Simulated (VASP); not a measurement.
# As in VASP: single point with PBEsol

Aim: the single point of As with PBEsol.

Program: VASP 6.6.1. These are calculated values, not measurements. Logs are shortened: lines on timing, memory, paths and dates and some standing lists are left out, and cuts for length are marked.

## Step 1: The cell of the first run

The cell holds a sheet with vacuum, 2 atoms: a = 3.560 Å, b = 3.560 Å, c = 17.372 Å, α = 90.00°, β = 90.00°, γ = 120.00°.

## Step 2: Single point, PBEsol

INCAR

```
  PREC = Accurate
  ENCUT = 400
  EDIFF = 1E-6
  ISMEAR = 0
  SIGMA = 0.03
  LREAL = False
  LASPH = True
  NELM = 120
  ALGO = Normal
  ISIF = 2
  LWAVE = False
  LCHARG = False
  LDIPOL = True
  IDIPOL = 3
  DIPOL = 0.5 0.5 0.500
  GGA = PS
  NBANDS = 12
  GGA_COMPAT = False
  NELMDL = -8
```

KPOINTS

```
regular mesh
0
Gamma
  12 12 1
```

POSCAR

```
As
1.0
    3.5595565903      0.0000000000      0.0000000000
   -1.7797782951      3.0826664334      0.0000000000
    0.0000000000      0.0000000000     17.3716714797
As
2
Direct
    0.3333333333      0.6666666667      0.4605198762
    0.6666666667      0.3333333333      0.5394801238
```

Potentials or basis: VASP PAW PBE potentials, release 64 (As).

On the command line:

```
$ cat potpaw_PBE.64/As/POTCAR > POTCAR
$ mpirun -np 1 vasp_std > vasp.out
```

OUTCAR:

```text
PREC = Accurate
   ENCUT = 400
   EDIFF = 1E-6
   ISMEAR = 0
   LREAL = False
   LASPH = True
   NELM = 120
   ISIF = 2
   GGA = PS
   NELMDL = -8

 ion  position               nearest neighbor table
   1  0.333  0.667  0.461-   2 2.47   2 2.47   2 2.47
   2  0.667  0.333  0.539-   1 2.47   1 2.47   1 2.47

  LATTYP: Found a hexagonal cell.
 ALAT       =     3.5595565903
 C/A-ratio  =     4.8802908562

  Lattice vectors:

 A1 = (   3.5595565903,   0.0000000000,   0.0000000000)
 A2 = (  -1.7797782951,   3.0826664334,   0.0000000000)
 A3 = (   0.0000000000,   0.0000000000,  17.3716714797)

Analysis of symmetry for initial positions (statically):
=====================================================================
 Subroutine PRICEL returns:
 Original cell was already a primitive cell.

 Routine SETGRP: Setting up the symmetry group for a
 hexagonal supercell.

 Subroutine GETGRP returns: Found 12 space group operations
 (whereof 12 operations were pure point group operations)
 out of a pool of 24 trial point group operations.

The static configuration has the point symmetry D_3d.

Analysis of symmetry for dynamics (positions and initial velocities):
=====================================================================
 Subroutine PRICEL returns:
 Original cell was already a primitive cell.

 Routine SETGRP: Setting up the symmetry group for a
 hexagonal supercell.

 Subroutine GETGRP returns: Found 12 space group operations
 (whereof 12 operations were pure point group operations)
 out of a pool of 24 trial point group operations.

The dynamic configuration has the point symmetry D_3d.

 Subroutine INISYM returns: Found 12 space group operations
 (whereof 12 operations are pure point group operations),
 and found     1 'primitive' translations

----------------------------------------------------------------------------------------

                                     Primitive cell

  volume of cell :     190.6181

  direct lattice vectors                    reciprocal lattice vectors
     3.559556590  0.000000000  0.000000000     0.280933868  0.162197244  0.000000000
    -1.779778295  3.082666433  0.000000000     0.000000000  0.324394488  0.000000000
     0.000000000  0.000000000 17.371671480     0.000000000  0.000000000  0.057564985

  length of vectors
     3.559556590  3.559556590 17.371671480     0.324394488  0.324394488  0.057564985

  position of ions in fractional coordinates (direct lattice)
     0.333333333  0.666666667  0.460519876
     0.666666667  0.333333333  0.539480124

  ion indices of the primitive-cell ions
   primitive index   ion index
                 1           1
                 2           2

----------------------------------------------------------------------------------------

 KPOINTS: regular mesh

Automatic generation of k-mesh.
 Grid dimensions read from file:
 generate k-points for:   12   12    1

 Generating k-lattice:

  Cartesian coordinates                     Fractional coordinates (reciprocal lattice)
     0.023411156  0.013516437  0.000000000     0.083333333  0.000000000  0.000000000
     0.000000000  0.027032874  0.000000000     0.000000000  0.083333333  0.000000000
     0.000000000  0.000000000  0.057564985     0.000000000  0.000000000  1.000000000

  Length of vectors
     0.027032874  0.027032874  0.057564985

  Shift w.r.t. Gamma in fractional coordinates (k-lattice)
     0.000000000  0.000000000  0.000000000

 Subroutine IBZKPT returns following result:
 ===========================================

 Found     19 irreducible k-points:

 Following reciprocal coordinates:
            Coordinates               Weight
  0.000000  0.000000  0.000000      1.000000
  0.083333  0.000000  0.000000      6.000000
  0.166667  0.000000  0.000000      6.000000
  0.250000  0.000000  0.000000      6.000000
  0.333333  0.000000  0.000000      6.000000
  0.416667  0.000000  0.000000      6.000000
[... 11 lines left out ...]
  0.333333  0.250000  0.000000     12.000000
  0.333333  0.333333  0.000000      2.000000
   k-points           NKPTS =     19   k-points in BZ     NKDIM =     19   number of bands    NBANDS=     12
   number of dos      NEDOS =    301   number of ions     NIONS =      2
   total plane-waves  NPLWV =  69120
   dimension x,y,z NGX =    24 NGY =   24 NGZ =  120
   dimension x,y,z NGXF=    48 NGYF=   48 NGZF=  240
   ions per type =               2
   NGX,Y,Z   is equivalent  to a cutoff of  11.21, 11.21, 11.48 a.u.
   NGXF,Y,Z  is equivalent  to a cutoff of  22.42, 22.42, 22.97 a.u.
 SYSTEM =  unknown system
   PREC   = accura    normal or accurate (medium, high low for compatibility)
   ISTART =      0    job   : 0-new  1-cont  2-samecut
   ICHARG =      2    charge: 1-file 2-atom 10-const
   ISPIN  =      1    spin polarized calculation?
   LNONCOLLINEAR =      F non collinear calculations
   LSORBIT =      F    spin-orbit coupling
   LASPH  =      T    aspherical Exc in radial PAW
   ENCUT  =  400.0 eV  29.40 Ry    5.42 a.u.   5.80  5.80 28.33*2*pi/ulx,y,z
   NELM   =    120;   NELMIN=  2; NELMDL= -8     # of ELM steps
   EDIFF  = 0.1E-05   stopping-criterion for ELM
   LREAL  =      F    real-space projection
   EDIFFG = 0.1E-04   stopping-criterion for IOM
   NSW    =      0    number of steps for IOM
   IBRION =     -1    ionic relax: 0-MD 1-quasi-New 2-CG
   NFREE  =      0    steps in history (QN), initial steepest desc. (CG)
   ISIF   =      2    stress and relaxation
   ISYM   =      2    0-nonsym 1-usesym 2-fastsym
   POTIM  = 0.5000    time-step for ionic-motion
   TEBEG  =    0.0;   TEEND  =   0.0 temperature during run
   PSTRESS=    0.0 pullay stress
   NELECT =      10.0000    total number of electrons
   NUPDOWN=      -1.0000    fix difference up-down
   EMIN   =  10.00;   EMAX   =-10.00  energy-range for DOS
   EFERMI =   0.00;   METHOD = LEGACY
   ISMEAR =     0;   SIGMA  =   0.03  broadening in eV -4-tet -1-fermi 0-gaus
   EFERMI_NEDOS =   21; number of points for ismear=-14 and -15
   IALGO  =     38    algorithm
   IMIX   =      4    mixing-type and parameters
     AMIX     =   0.40;   BMIX     =  1.00
     AMIX_MAG =   1.60;   BMIX_MAG =  1.00
  volume/ion in A,a.u.               =      95.31       643.18
  Fermi-wavevector in a.u.,A,eV,Ry     =   0.612849  1.158117  5.110129  0.375584
  Thomas-Fermi vector in A             =   1.669286
   LORBIT       =      0    0 simple, 1 ext, 2 COOP (PROOUT), +10 PAW based schemes
   GGA     = PS    functional components
   LHFCALC =     F    Hartree Fock is set to
   AEXX    =    0.0000 exact exchange contribution
   IVDW    =     0    specifies the selected vdW correction
   LEPSILON=     F    determine dielectric tensor
   LRPA    =     F    only Hartree local field effects (RPA)
 non-spin polarized calculation
 Gauss-broadening in eV      SIGMA  =   0.03
  energy-cutoff  :      400.00
  volume of cell :      190.62
 maximum number of plane-waves:      3490
 NGX is ok and might be reduce to    24

 dipolmoment           0.000000      0.000000      0.000000 electrons x Angstroem

 number of electron      10.0000000 magnetization

 dipolmoment           0.000000      0.000000     -0.000000 electrons x Angstroem

 Free energy of the ion-electron system (eV)
  ---------------------------------------------------
  ext. energy  EPLUGINS =         0.00000000
  ---------------------------------------------------
  free energy    TOTEN  =       -10.00775731 eV

  energy without entropy =      -10.00775731  energy(sigma->0) =      -10.00775731

 E-fermi :  -3.0835     XC(G=0):  -3.0176

 val. band max:       -3.2450764286   @ k =   0.0000   0.0000   0.0000
 cond. band min:      -1.6555144103   @ k =   0.3333   0.0000   0.0000
 fundamental gap:      1.5895620183
 Fermi energy:        -3.0835048951

 k-point     1 :       0.0000    0.0000    0.0000
  band No.  band energies     occupation
      1     -17.0200      2.00000
      2     -10.3970      2.00000
      3      -3.7960      2.00000
      4      -3.2451      2.00000
      5      -3.2451      2.00000
      6      -1.1901      0.00000
      7       0.3532      0.00000
      8       0.3532      0.00000
      9       1.7762      0.00000
     10       1.9453      0.00000
     11       3.0397      0.00000
     12       3.7820      0.00000

 k-point     2 :       0.0833    0.0000    0.0000
  band No.  band energies     occupation
      1     -16.9240      2.00000
      2     -10.3768      2.00000
      3      -4.1849      2.00000
      4      -3.7460      2.00000
      5      -3.4650      2.00000
      6      -0.5621      0.00000
      7       0.2609      0.00000
      8       0.5845      0.00000
      9       1.9109      0.00000
     10       2.0563      0.00000
     11       3.1400      0.00000
     12       3.8949      0.00000

 k-point     3 :       0.1667    0.0000    0.0000
  band No.  band energies     occupation
      1     -16.6384      2.00000
      2     -10.3676      2.00000
      3      -5.5782      2.00000
      4      -3.9492      2.00000
      5      -3.6338      2.00000
      6      -0.9478      0.00000
      7       1.0240      0.00000
      8       1.0383      0.00000
      9       2.2354      0.00000
     10       2.4136      0.00000
     11       3.4104      0.00000
     12       4.1924      0.00000
[... 211 lines left out ...]
 k-point    18 :       0.3333    0.2500    0.0000
  band No.  band energies     occupation
      1     -13.9577      2.00000
      2     -12.6733      2.00000
      3      -7.6067      2.00000
      4      -5.7600      2.00000
      5      -4.7937      2.00000
      6      -1.0066      0.00000
      7       0.9683      0.00000
      8       1.5970      0.00000
      9       4.5260      0.00000
     10       5.2187      0.00000
     11       5.5670      0.00000
     12       5.9721      0.00000

 k-point    19 :       0.3333    0.3333    0.0000
  band No.  band energies     occupation
      1     -13.2978      2.00000
      2     -13.2978      2.00000
      3      -7.8575      2.00000
      4      -5.2513      2.00000
      5      -5.2513      2.00000
      6      -1.2697      0.00000
      7       1.4826      0.00000
      8       1.4826      0.00000
      9       4.9112      0.00000
     10       5.8196      0.00000
     11       5.8196      0.00000
     12       6.5164      0.00000

------------------------ aborting loop because EDIFF is reached ----------------------------------------

 vacuum level on the upper side and lower side of the slab       (xc-potential included)        -0.127        -0.127

  FORCE on cell =-STRESS in cart. coord.  units (eV):
  Direction    XX          YY          ZZ          XY          YZ          ZX
  --------------------------------------------------------------------------------------
  -------------------------------------------------------------------------------------
  Total        0.0085725      0.0085725      0.3997686      0.0000000      0.0000000      0.0000000
  in kB        0.0720536      0.0720536      3.3601236      0.0000000      0.0000000      0.0000000
  external PRESSURE =       1.1680769 kB  Pullay stress =       0.0000000 kB

 VOLUME and BASIS-vectors are now :
 -----------------------------------------------------------------------------
  energy-cutoff  :      400.00
  volume of cell :      190.62
      direct lattice vectors                 reciprocal lattice vectors
     3.559556590  0.000000000  0.000000000     0.280933868  0.162197244  0.000000000
    -1.779778295  3.082666433  0.000000000     0.000000000  0.324394488  0.000000000
     0.000000000  0.000000000 17.371671480     0.000000000  0.000000000  0.057564985

 POSITION                                       TOTAL-FORCE (eV/Angst)
 -----------------------------------------------------------------------------------
     -0.00000      2.05511      8.00000         0.000000      0.000000     -0.297232
      1.77978      1.02756      9.37167        -0.000000     -0.000000      0.297232
 -----------------------------------------------------------------------------------
    total drift:                                0.000000      0.000000     -0.000000

  FREE ENERGIE OF THE ION-ELECTRON SYSTEM (eV)
  ---------------------------------------------------
  free  energy   TOTEN  =       -10.0077573147 eV

  energy  without entropy=      -10.0077573147  energy(sigma->0) =      -10.00775731

 vacuum level on the upper side and lower side of the slab         2.142         2.142
```

Wall time 47 s (1 thread of Intel Xeon 8481C, shared host); peak memory 0.24 GiB.

What came out:

| Property | Result |
| --- | --- |
| Free energy | -10.0078 eV |
| Largest force | 0.297 eV/Å |
| Band gap on the k mesh | 1.59 eV (least direct gap 2.06 eV) |

Forces on the atoms (eV/Å):
```
As   0.000  0.000 -0.297
As   0.000  0.000  0.297
```

Caveat: the PAW data sets were made with another functional, which shifts forces and pressure a little.
